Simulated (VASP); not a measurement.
A run of VASP 6.6.1 is set up as follows.

INCAR

```
  PREC = Accurate
  ENCUT = 520
  EDIFF = 1E-7
  ISMEAR = 0
  SIGMA = 0.15
  LREAL = F
  LASPH = T
  NELM = 60
  ALGO = Fast
  ISIF = 2
  LWAVE = F
  LCHARG = F
  GGA = PS
  NBANDS = 12
```

The input KPOINTS:

```
Automatic mesh
0
Gamma
  18 18 18
```

File POSCAR:

```
Sc
1.0
    0.0000000000      2.3272625000      2.2705000000
    2.3272625000      0.0000000000      2.2705000000
    2.3272625000      2.3272625000      0.0000000000
Sc
1
Direct
    0.0000000000      0.0000000000      0.0000000000
```

Potentials or basis: VASP PAW PBE potentials, release 64 (Sc_sv).

Launch:

```sh
$ cat potpaw_PBE.64/Sc_sv/POTCAR > POTCAR
$ mpirun -np 1 vasp_std > vasp.out
```

(1) Estimate the pressure.

(2) Estimate the band gap on the k mesh.

## Answers

(1) -2.1 GPa.

(2) zero (an odd number of electrons rules out a gap without spin polarisation).

Caveat: the cell differs from its parent crystal (strain +0.025 along x and y, +0.000 along z); the PAW data sets were made with another functional, which shifts forces and pressure a little.

Run time: the PBEsol single point behind this took 1.9 min (wall time) on one MPI rank of AMD EPYC 7R13 (Zen 3). The host was shared with other jobs, which can slow a run.
